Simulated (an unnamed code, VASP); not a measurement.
# IrRh2 in VASP and in the unnamed code

File INCAR:

```
SYSTEM = IrRh2
PREC     = Accurate       ! precision mode
ENCUT    = 520            ! plane-wave cutoff, eV
EDIFF    = 1E-6           ! SCF threshold, eV
ISMEAR   = 0              ! smearing method
SIGMA    = 0.1            ! smearing width, eV
LREAL    = .False.        ! projectors in reciprocal space
LASPH    = .True.         ! aspherical terms in the spheres
NELM     = 150            ! most SCF steps
ALGO     = Normal         ! electronic algorithm
ISIF     = 2              ! what is computed and relaxed
LWAVE    = .False.        ! write WAVECAR
LCHARG   = .True.         ! write CHGCAR
ISPIN    = 2              ! spin polarisation
MAGMOM   = 1 1 1 1 1 1    ! initial moments
LORBIT   = 11             ! projections on sites
LMAXMIX  = 4              ! l up to which the mixer works
GGA      = PE             ! functional
LELF     = .True.         ! ELF
LVHAR    = .True.       
NBANDS   = 52             ! bands
```

The input KPOINTS:

```
regular mesh
0
Gamma
  6 6 2
  0 0 0
```

The input POSCAR:

```
IrRh2
1.0
    2.7314326000      0.0000000000      0.0000000000
   -1.3657163000      2.3654901000      0.0000000000
    0.0000000000      0.0000000000     13.2257067000
Ir Rh
2 4
Direct
    0.6666667000      0.3333333000      0.3327050000
    0.6666667000      0.3333333000      0.6672950000
    0.6666667000      0.3333333000      0.0000000000
    0.3333333000      0.6666667000      0.8331830000
    0.3333333000      0.6666667000      0.1668170000
    0.3333333000      0.6666667000      0.5000000000
```

Input for the unnamed code:

```yaml
crystal:
  lattice:
    - [2.7314326, 0.0, 0.0]
    - [-1.3657163, 2.3654901, 0.0]
    - [0.0, 0.0, 13.2257067]
  atoms:
    - { symbol: Ir, position: [0.6666667, 0.3333333, 0.332705], spin: 1.0 }
    - { symbol: Ir, position: [0.6666667, 0.3333333, 0.667295], spin: 1.0 }
    - { symbol: Rh, position: [0.6666667, 0.3333333, 0.0], spin: 1.0 }
    - { symbol: Rh, position: [0.3333333, 0.6666667, 0.833183], spin: 1.0 }
    - { symbol: Rh, position: [0.3333333, 0.6666667, 0.166817], spin: 1.0 }
    - { symbol: Rh, position: [0.3333333, 0.6666667, 0.5], spin: 1.0 }
basis:
  ecutwfc: 420
kpoints:
  mp_grid: { grid: [6, 6, 2] }
hamiltonian:
  xc: pbe
scf:
  occupations: { method: gaussian, width: 0.1 }
  lower_state_search: "off"
output:
  forces: true
  stress: true
  eigenvalues: true
  populations: true
magnetization:
  spin_polarized: true
```

Alike in both runs: task single point; functional PBE; k mesh 6 × 6 × 2; occupations gaussian, width 0.1 eV; collinear spin.

```csv
,VASP,unnamed code
version,VASP 6.6.1,unnamed code
potentials or method,"VASP PAW PBE potentials, release 64 (Ir, Rh_pv)","scalar-relativistic, plane waves, PAW"
plane-wave cutoff (eV),520,420
valence electrons in the cell,78,102
```

The unnamed code gave:

| Quantity | Value |
| --- | --- |
| gap on the k mesh at the Fermi level (eV) | none |
| pressure (GPa) | 0.4 |
| traceless stress, the component that is largest in VASP (GPa) | -4.36 |
| rms of the force components (eV/Å) | 0.020 |
| net moment per atom (μB) | 0.00 |

Problem. What did VASP give for the same quantities?

Solution. gap on the k mesh at the Fermi level (eV): none; pressure (GPa): 0.6; traceless stress, the component that is largest in VASP (GPa): -4.33; rms of the force components (eV/Å): 0.014; net moment per atom (μB): 0.00.

Atom by atom the forces differ by 0.007 eV/Å (rms over components). A gap of «none» marks a metal or a gap that the smearing closes. VASP's potentials hold 78 valence electrons a cell and the unnamed code's 102, so a difference there can come from the potentials and not from the codes. The unnamed code's warnings: seeded moment not kept.

The k mesh is coarse, so the values compare programs but aren't converged. Neither program's run includes spin-orbit coupling.

How long it took:

- unnamed code: 10 s of wall time on 4 threads of an AMD EPYC 7R43 (Zen 3), started by `dft run input.yaml --threads 4 --pin off --max-ram 8192MiB --backend cpu --events-out ev --progress --plain --runs-dir out`.

Each run was timed once on a host shared with other jobs, which can slow it. A run may also have computed things that aren't shown. The unnamed code was a development build.
